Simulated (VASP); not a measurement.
OsPd4:

```xyz
5
Lattice="4.6923 0.0000 0.0000 0.0000 4.6923 0.0000 0.0000 0.0000 4.6923" Properties=species:S:1:pos:R:3 pbc="T T T"
Pd    0.0000    2.3462    2.3462
Pd    2.3462    0.0000    2.3462
Pd    2.3462    2.3462    0.0000
Pd    2.3462    2.3462    2.3462
Os    0.0000    0.0000    0.0000
```

The cell was generated, and may not be a known phase.

| Property | Result |
| --- | --- |
| Program | VASP 6.6.1 |
| Task | relaxation of cell and atoms |
| Functional | PBE |
| Potentials or basis | VASP PAW PBE potentials, release 64 (Pd, Os) |
| Cutoff | 600 eV |
| k mesh | 8 × 8 × 8 |
| Occupations | gaussian, width 0.1 eV |
| Spin | collinear spin |
| Starting moments | [0.21, 0.21, 0.21, 0.17, 3.01] μB |

At the start: pressure 2.3 GPa; volume 20.66 Å³/atom.

Question: How do energy, volume and symmetry change on relaxing?

Answer: Over 3 steps the energy falls by 3.8 meV/atom and the volume is 21.19 Å³/atom (+2.5 %); space group Pm-3m (No. 221, to 0.1 Å) before and after; moment 3.39 μB per cell.

The path:
| step | energy change (eV) | largest force (eV/Å) | pressure (GPa) | volume (Å³) |
| --- | --- | --- | --- | --- |
| 1 | 0.0000 | 0.0000 | 2.35 | 103.32 |
| 2 | -0.0092 | 0.0000 | -1.53 | 107.91 |
| 3 | -0.0188 | 0.0000 | 0.00 | 105.95 |

Final structure:
```cif
data_structure
_symmetry_space_group_name_H-M 'P 1'
_symmetry_Int_Tables_number 1
_cell_length_a 4.7319
_cell_length_b 4.7319
_cell_length_c 4.7319
_cell_angle_alpha 90.000
_cell_angle_beta 90.000
_cell_angle_gamma 90.000
_cell_volume 105.95
loop_
_atom_site_label
_atom_site_type_symbol
_atom_site_fract_x
_atom_site_fract_y
_atom_site_fract_z
_atom_site_occupancy
Pd1 Pd 0.00000 0.50000 0.50000 1
Pd2 Pd 0.50000 0.00000 0.50000 1
Pd3 Pd 0.50000 0.50000 0.00000 1
Pd4 Pd 0.50000 0.50000 0.50000 1
Os1 Os 0.00000 0.00000 0.00000 1
```

The PBE cell relaxation behind this (5 atoms in its input) took 12 min of wall time on one MPI rank of Intel Xeon Platinum 8488C (Sapphire Rapids). The command was `mpirun -np 1 vasp_std > vasp.out`. The host was shared with other jobs.
